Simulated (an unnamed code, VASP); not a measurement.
## Ca2YRhC6N6: VASP beside the unnamed code

File INCAR:

```
SYSTEM = Ca2YRhC6N6
  PREC = Accurate
  ENCUT = 520
  EDIFF = 1E-7
  ISMEAR = 0
  SIGMA = 0.1
  LREAL = Auto
  LASPH = .TRUE.
  NELM = 150
  ALGO = Normal
  ISIF = 2
  LWAVE = .FALSE.
  LCHARG = .TRUE.
  ISPIN = 2
  MAGMOM = 0 0 0 1 0 0 0 0 0 0 0 0 0 0 0 0
  LORBIT = 11
  LMAXMIX = 4
  GGA = PE
  LELF = .TRUE.
  LVHAR = .TRUE.
  NBANDS = 68
```

The input KPOINTS:

```
Automatic mesh
0
G
  4 4 4
  0 0 0
```

File POSCAR:

```
Ca2YRhC6N6
1.0
    0.0000000000      5.2835000000      5.2835000000
    5.2835000000      0.0000000000      5.2835000000
    5.2835000000      5.2835000000      0.0000000000
Ca Y Rh C N
2 1 1 6 6
Direct
    0.2500000000      0.2500000000      0.2500000000
    0.7500000000      0.7500000000      0.7500000000
    0.0000000000      0.0000000000      0.0000000000
    0.5000000000      0.5000000000      0.5000000000
    0.8007002900      0.1992997100      0.1992997100
    0.1992997100      0.8007002900      0.1992997100
    0.1992997100      0.1992997100      0.8007002900
    0.1992997100      0.8007002900      0.8007002900
    0.8007002900      0.1992997100      0.8007002900
    0.8007002900      0.8007002900      0.1992997100
    0.6899782300      0.3100217700      0.3100217700
    0.3100217700      0.6899782300      0.3100217700
    0.3100217700      0.3100217700      0.6899782300
    0.3100217700      0.6899782300      0.6899782300
    0.6899782300      0.3100217700      0.6899782300
    0.6899782300      0.6899782300      0.3100217700
```

Input for the unnamed code:

```yaml
crystal:
  lattice:
    - [0.0, 5.2835, 5.2835]
    - [5.2835, 0.0, 5.2835]
    - [5.2835, 5.2835, 0.0]
  atoms:
    - { symbol: Ca, position: [0.25, 0.25, 0.25] }
    - { symbol: Ca, position: [0.75, 0.75, 0.75] }
    - { symbol: "Y", position: [0.0, 0.0, 0.0] }
    - { symbol: Rh, position: [0.5, 0.5, 0.5], spin: 1.0 }
    - { symbol: C, position: [0.80070029, 0.19929971, 0.19929971] }
    - { symbol: C, position: [0.19929971, 0.80070029, 0.19929971] }
    - { symbol: C, position: [0.19929971, 0.19929971, 0.80070029] }
    - { symbol: C, position: [0.19929971, 0.80070029, 0.80070029] }
    - { symbol: C, position: [0.80070029, 0.19929971, 0.80070029] }
    - { symbol: C, position: [0.80070029, 0.80070029, 0.19929971] }
    - { symbol: "N", position: [0.68997823, 0.31002177, 0.31002177] }
    - { symbol: "N", position: [0.31002177, 0.68997823, 0.31002177] }
    - { symbol: "N", position: [0.31002177, 0.31002177, 0.68997823] }
    - { symbol: "N", position: [0.31002177, 0.68997823, 0.68997823] }
    - { symbol: "N", position: [0.68997823, 0.31002177, 0.68997823] }
    - { symbol: "N", position: [0.68997823, 0.68997823, 0.31002177] }
basis:
  ecutwfc: 420
kpoints:
  mp_grid: { grid: [4, 4, 4] }
hamiltonian:
  xc: pbe
scf:
  occupations: { method: gaussian, width: 0.1 }
  lower_state_search: "off"
output:
  forces: true
  stress: true
  eigenvalues: true
  populations: true
magnetization:
  spin_polarized: true
```

Alike in both runs: task single point; functional PBE; k mesh 4 × 4 × 4; occupations gaussian, width 0.1 eV; collinear spin.

|  | VASP | unnamed code |
| --- | --- | --- |
| version | VASP 6.6.1 | unnamed code |
| potentials or method | VASP PAW PBE potentials, release 64 (Ca_sv, Y_sv, Rh_pv, C, N) | scalar-relativistic, plane waves, PAW |
| plane-wave cutoff (eV) | 520 | 420 |
| valence electrons in the cell | 100 | 102 |

|  | VASP | unnamed code | unnamed code less VASP |
| --- | --- | --- | --- |
| gap on the k mesh at the Fermi level (eV) | none | none | - |
| pressure (GPa) | 13.2 | 12.9 | -0.25 |
| rms of the force components (eV/Å) | 1.473 | 1.451 | -0.0229 |
| net moment per atom (μB) | 0.18 | 0.18 | -0.001 |
| size of the moment on the site where the two differ most (μB) | 0.45 | 0.12 | -0.327 |

Site moments also hang on the region over which each program counts them. Atom by atom the forces differ by 0.198 eV/Å (rms over components). A gap of «none» marks a metal or a gap that the smearing closes. With one functional, cell and mesh, what is left measures potentials, basis and numerics. VASP's potentials hold 100 valence electrons a cell and the unnamed code's 102, so a difference there can come from the potentials and not from the codes.

Noted on VASP's run: the standard files for N, O and F lose accuracy on very short bonds.

Time and hardware:

- unnamed code: 29 s of wall time on 1 thread of an Intel Xeon Platinum 8488C (Sapphire Rapids), started by `dft run input.yaml --threads 1 --pin off --max-ram 2560MiB --backend cpu --events-out ev --progress --plain --runs-dir out`.

Each run was timed once on a shared host, so it is rough. A run may also have computed things that aren't shown. The unnamed code was a development build.
